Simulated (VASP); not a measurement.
# Co (P6_3/mmc) in VASP: further runs, part 2 of 2

VASP 6.6.1. The steps go on from the part before.

### 3 Single point, r2SCAN, collinear spin, ferromagnetic start

Input file POSCAR:

```
Co
1.0
    2.5070990100      0.0000000000      0.0000000000
   -1.2535495000      2.1712114300      0.0000000000
    0.0000000000      0.0000000000      4.0686000000
Co
2
Direct
    0.3333333300      0.6666666700      0.2500000000
    0.6666666700      0.3333333300      0.7500000000
```

Input file INCAR.step1:

```
SYSTEM = Co
  PREC = Accurate
  ENCUT = 520
  ISMEAR = -1
  SIGMA = 0.1
  LREAL = .FALSE.
  LASPH = .TRUE.
  NELM = 150
  ISPIN = 2
  MAGMOM = 1.555 1.555
  NUPDOWN = 3.11
  LMAXMIX = 4
  NBANDS = 20
  GGA = PE
  ALGO = Normal
  EDIFF = 1E-4
  LWAVE = .TRUE.
  LCHARG = .FALSE.
```

Input file INCAR.step2:

```
SYSTEM = Co
  PREC = Accurate
  ENCUT = 520
  EDIFF = 1E-7
  ISMEAR = -1
  SIGMA = 0.1
  LREAL = .FALSE.
  LASPH = .TRUE.
  NELM = 150
  ALGO = Normal
  ISIF = 2
  LWAVE = .FALSE.
  LCHARG = .TRUE.
  ISPIN = 2
  MAGMOM = 1.555 1.555
  LORBIT = 11
  NUPDOWN = 3.11
  LMAXMIX = 4
  METAGGA = R2SCAN
  LMIXTAU = .TRUE.
  LELF = .TRUE.
  LVHAR = .TRUE.
  NBANDS = 20
  ISTART = 1
```

Input file KPOINTS:

```
regular mesh
0
G
  13 13 7
  0 0 0
```

Potentials or basis: VASP PAW PBE potentials, release 64 (Co).

The run is started by

```sh
cat potpaw_PBE.64/Co/POTCAR > POTCAR
cp INCAR.step1 INCAR
mpirun -np 1 vasp_std > vasp.out
cp INCAR.step2 INCAR
mpirun -np 1 vasp_std > vasp.out
```

OUTCAR:

```text
SYSTEM = Co
   PREC = Accurate
   ENCUT = 520
   EDIFF = 1E-7
   ISMEAR = -1
   LREAL = .FALSE.
   LASPH = .TRUE.
   NELM = 150
   ISIF = 2
   ISPIN = 2
   LORBIT = 11
   NUPDOWN = 3.11
   METAGGA = R2SCAN
   ISTART = 1

 ion  position               nearest neighbor table
   1  0.333  0.667  0.250-   2 2.50   2 2.50   2 2.50   2 2.50   2 2.50   2 2.50
   2  0.667  0.333  0.750-   1 2.50   1 2.50   1 2.50   1 2.50   1 2.50   1 2.50

  LATTYP: Found a hexagonal cell.
 ALAT       =     2.5070990100
 C/A-ratio  =     1.6228318003

  Lattice vectors:

 A1 = (   2.5070990100,   0.0000000000,   0.0000000000)
 A2 = (  -1.2535495000,   2.1712114300,   0.0000000000)
 A3 = (   0.0000000000,   0.0000000000,   4.0686000000)

Analysis of symmetry for initial positions (statically):
=====================================================================
 Subroutine PRICEL returns:
 Original cell was already a primitive cell.

 Routine SETGRP: Setting up the symmetry group for a
 hexagonal supercell.

 Subroutine GETGRP returns: Found 24 space group operations
 (whereof 12 operations were pure point group operations)
 out of a pool of 24 trial point group operations.

The static configuration has the point symmetry D_3d.
 The point group associated with its full space group is D_6h.

Analysis of symmetry for dynamics (positions and initial velocities):
=====================================================================
 Subroutine PRICEL returns:
 Original cell was already a primitive cell.

 Routine SETGRP: Setting up the symmetry group for a
 hexagonal supercell.

 Subroutine GETGRP returns: Found 24 space group operations
 (whereof 12 operations were pure point group operations)
 out of a pool of 24 trial point group operations.

The dynamic configuration has the point symmetry D_3d.
 The point group associated with its full space group is D_6h.

Analysis of structural, dynamic, and magnetic symmetry:
=====================================================================
 Subroutine PRICEL returns:
 Original cell was already a primitive cell.

 Routine SETGRP: Setting up the symmetry group for a
 hexagonal supercell.

 Subroutine GETGRP returns: Found 24 space group operations
 (whereof 12 operations were pure point group operations)
 out of a pool of 24 trial point group operations.

The overall configuration has the point symmetry D_3d.
 The point group associated with its full space group is D_6h.

 Subroutine INISYM returns: Found 24 space group operations
 (whereof 12 operations are pure point group operations),
 and found     1 'primitive' translations

----------------------------------------------------------------------------------------

                                     Primitive cell

  volume of cell :      22.1472

  direct lattice vectors                    reciprocal lattice vectors
     2.507099010  0.000000000  0.000000000     0.398867375  0.230286185  0.000000000
    -1.253549500  2.171211430  0.000000000     0.000000000  0.460572373  0.000000000
     0.000000000  0.000000000  4.068600000     0.000000000  0.000000000  0.245784791

  length of vectors
     2.507099010  2.507099005  4.068600000     0.460572372  0.460572373  0.245784791

  position of ions in fractional coordinates (direct lattice)
     0.333333330  0.666666670  0.250000000
     0.666666670  0.333333330  0.750000000

  ion indices of the primitive-cell ions
[... 64 lines left out ...]
   NGXF,Y,Z  is equivalent  to a cutoff of  26.52, 26.52, 24.52 a.u.
 SYSTEM =  Co
   PREC   = accura    normal or accurate (medium, high low for compatibility)
   ISTART =      1    job   : 0-new  1-cont  2-samecut
   ICHARG =      0    charge: 1-file 2-atom 10-const
   ISPIN  =      2    spin polarized calculation?
   LNONCOLLINEAR =      F non collinear calculations
   LSORBIT =      F    spin-orbit coupling
   LASPH  =      T    aspherical Exc in radial PAW
   ENCUT  =  520.0 eV  38.22 Ry    6.18 a.u.   4.66  4.66  7.56*2*pi/ulx,y,z
   NELM   =    150;   NELMIN=  2; NELMDL=  0     # of ELM steps
   EDIFF  = 0.1E-06   stopping-criterion for ELM
   LREAL  =      F    real-space projection
   EDIFFG = 0.1E-05   stopping-criterion for IOM
   NSW    =      0    number of steps for IOM
   IBRION =     -1    ionic relax: 0-MD 1-quasi-New 2-CG
   NFREE  =      0    steps in history (QN), initial steepest desc. (CG)
   ISIF   =      2    stress and relaxation
   ISYM   =      2    0-nonsym 1-usesym 2-fastsym
   POTIM  = 0.5000    time-step for ionic-motion
   TEBEG  =    0.0;   TEEND  =   0.0 temperature during run
   PSTRESS=    0.0 pullay stress
   NELECT =      18.0000    total number of electrons
   NUPDOWN=       3.1100    fix difference up-down
   EMIN   =  10.00;   EMAX   =-10.00  energy-range for DOS
   EFERMI =   0.00;   METHOD = LEGACY
   ISMEAR =    -1;   SIGMA  =   0.10  broadening in eV -4-tet -1-fermi 0-gaus
   EFERMI_NEDOS =   21; number of points for ismear=-14 and -15
   IALGO  =     38    algorithm
   IMIX   =      4    mixing-type and parameters
     AMIX     =   0.40;   BMIX     =  1.00
     AMIX_MAG =   1.60;   BMIX_MAG =  1.00
  volume/ion in A,a.u.               =      11.07        74.73
  Fermi-wavevector in a.u.,A,eV,Ry     =   1.527775  2.887077 31.757320  2.334097
  Thomas-Fermi vector in A             =   2.635625
   LORBIT       =     11    0 simple, 1 ext, 2 COOP (PROOUT), +10 PAW based schemes
   METAGGA = R2SCAN    functional components
   LHFCALC =     F    Hartree Fock is set to
   AEXX    =    0.0000 exact exchange contribution
   IVDW    =     0    specifies the selected vdW correction
   LEPSILON=     F    determine dielectric tensor
   LRPA    =     F    only Hartree local field effects (RPA)
 spin polarized calculation
  energy-cutoff  :      520.00
  volume of cell :       22.15
 maximum number of plane-waves:       608
 NGX is ok and might be reduce to    20

 number of electron      18.0000002 magnetization       3.1100001

 Free energy of the ion-electron system (eV)
  ---------------------------------------------------
  ext. energy  EPLUGINS =         0.00000000
  ---------------------------------------------------
  free energy    TOTEN  =       -26.33465651 eV

  energy without entropy =      -26.27924933  energy(sigma->0) =      -26.30695292

 E-fermi :  10.1207     XC(G=0): -14.5218

 val. band max:       10.1156780243   @ k =   0.4615   0.0000   0.2857
 cond. band min:       9.3914440323   @ k =   0.2308   0.0000   0.4286
 fundamental gap:     -0.7242339920
 Fermi energy:         9.3529643373

 spin component 1

 k-point     1 :       0.0000    0.0000    0.0000
  band No.  band energies     occupation
      1       0.8720      1.00000
      2       4.4823      1.00000
      3       6.8294      1.00000
      4       6.8764      1.00000
      5       6.8765      1.00000
      6       7.1675      1.00000
[... 541 lines left out ...]
     19      37.2926      0.00000
     20      38.1734      0.00000

 [... further k-points ...]

 spin component 2

 k-point     1 :       0.0000    0.0000    0.0000
  band No.  band energies     occupation
      1       0.1907      1.00000
      2       5.5297      1.00000
      3       9.0869      0.99997
      4       9.1406      0.99994
      5       9.1406      0.99994
      6       9.1986      0.99990
[... 541 lines left out ...]
     19      37.7288      0.00000
     20      38.7484      0.00000

 [... further k-points ...]
[... 5 lines left out ...]
  --------------------------------------------------------------------------------------
  -------------------------------------------------------------------------------------
  Total       -1.6043060     -1.6043060     -1.8712865     -0.0000000      0.0000000     -0.0000000
  in kB     -116.0590997   -116.0590994   -135.3730648     -0.0000003      0.0000000     -0.0000000
  external PRESSURE =    -122.4970880 kB  Pullay stress =       0.0000000 kB

 VOLUME and BASIS-vectors are now :
 -----------------------------------------------------------------------------
  energy-cutoff  :      520.00
  volume of cell :       22.15
      direct lattice vectors                 reciprocal lattice vectors
     2.507099010  0.000000000  0.000000000     0.398867375  0.230286185  0.000000000
    -1.253549500  2.171211430  0.000000000     0.000000000  0.460572373  0.000000000
     0.000000000  0.000000000  4.068600000     0.000000000  0.000000000  0.245784791

 POSITION                                       TOTAL-FORCE (eV/Angst)
 -----------------------------------------------------------------------------------
     -0.00000      1.44747      1.01715        -0.000000      0.000000      0.000000
      1.25355      0.72374      3.05145         0.000000     -0.000000      0.000000
 -----------------------------------------------------------------------------------
    total drift:                                0.000000     -0.000000     -0.000000

  FREE ENERGIE OF THE ION-ELECTRON SYSTEM (eV)
  ---------------------------------------------------
  free  energy   TOTEN  =       -26.3346565107 eV

  energy  without entropy=      -26.2792493340  energy(sigma->0) =      -26.30695292

 total charge

# of ion       s       p       d       tot
------------------------------------------
    1        0.493   0.529   7.240   8.262
    2        0.493   0.529   7.240   8.262
--------------------------------------------------
tot          0.985   1.058  14.481  16.524

 magnetization (x)

# of ion       s       p       d       tot
------------------------------------------
    1       -0.023  -0.100   1.758   1.635
    2       -0.023  -0.100   1.758   1.635
--------------------------------------------------
tot         -0.046  -0.201   3.516   3.270
```

Run time: 3.8 min. Hardware: 1 thread of AMD EPYC 7R13 (Zen 3), shared host; peak memory 0.16 GiB.

What came out:

```
Free energy                                           : -26.3347 eV
Pressure                                              : -12.2 GPa
Net moment                                            : 3.11 μB per cell
Site moments                                          : Co +1.64 μB
Valence electrons inside the program's atomic spheres : Co 8.26
```

Caveat: the cell stands under tension; the PAW data sets were made with another functional, which shifts forces and pressure a little; the total moment is fixed, so each spin has its own Fermi level and the state may be an excited one.

### 4 Single point, r2SCAN, collinear spin, ferromagnetic start

POSCAR is that of step 3.

Input file INCAR.step1:

```
SYSTEM = Co
PREC = Accurate ; ENCUT = 520
ISMEAR = -1 ; SIGMA = 0.1
LREAL = .False. ; LASPH = .True.
NELM = 150 ; ISPIN = 2
MAGMOM = 2.33 2.33 ; NUPDOWN = 4.66
LMAXMIX = 4 ; NBANDS = 20
GGA = PE ; ALGO = Normal
EDIFF = 1E-4 ; LWAVE = .True.
LCHARG = .False.
```

Input file INCAR.step2:

```
SYSTEM = Co
PREC = Accurate ; ENCUT = 520
EDIFF = 1E-6 ; ISMEAR = -1
SIGMA = 0.1 ; LREAL = .False.
LASPH = .True. ; NELM = 150
ALGO = Normal ; ISIF = 2
LWAVE = .False. ; LCHARG = .True.
ISPIN = 2 ; MAGMOM = 2.33 2.33
LORBIT = 11 ; NUPDOWN = 4.66
LMAXMIX = 4 ; METAGGA = R2SCAN
LMIXTAU = .True. ; LELF = .True.
LVHAR = .True. ; NBANDS = 20
ISTART = 1
```

Input file KPOINTS:

```
Automatic mesh
0
Gamma
  13 13 7
  0 0 0
```

The run is started by

```sh
cat potpaw_PBE.64/Co/POTCAR > POTCAR
cp INCAR.step1 INCAR
mpirun -np 1 vasp_std > vasp.out
cp INCAR.step2 INCAR
mpirun -np 1 vasp_std > vasp.out
```

Run time: 3.9 min. Hardware: 1 thread of AMD EPYC 7R13 (Zen 3), shared host; peak memory 0.16 GiB.

It converged, with:

```yaml
Free_energy: -25.8308 eV
Pressure: 5.1 GPa
Net_moment: 4.66 μB per cell
Site_moments: Co +2.34 μB
Valence_electrons_inside_the_program's_atomic_spheres: Co 8.23
```

Stress tensor (GPa, compression positive):
```
 1.42  0.00  0.00
 0.00  1.42  0.00
 0.00  0.00 12.39
```

Caveat: the stress differs along the axes, from 1 to 12 GPa; the PAW data sets were made with another functional, which shifts forces and pressure a little; the total moment is fixed, so each spin has its own Fermi level and the state may be an excited one.

### 5 Overview

| fixed moment (μB) | pressure (GPa) | moment (μB) |
| --- | --- | --- |
| 1.55 | -20.1 | 1.55 |
| 3.11 | -12.2 | 3.11 |
| 4.66 | 5.1 | 4.66 |

Alike in all rows: task single point; level r2SCAN; potentials or basis VASP PAW PBE potentials, release 64 (Co); spin collinear, ferromagnetic start; cell as given; k mesh 13 × 13 × 7; cutoff (eV) 520; smearing fermi-dirac 0.1 eV.

Caveats: the PAW data sets were made with another functional, which shifts forces and pressure a little; the total moment is fixed, so each spin has its own Fermi level and the state may be an excited one; the cell stands under tension (at least some runs); the stress differs along the axes, from 1 to 12 GPa (at least some runs).

Absolute energies hang on the potentials; compare differences alone.
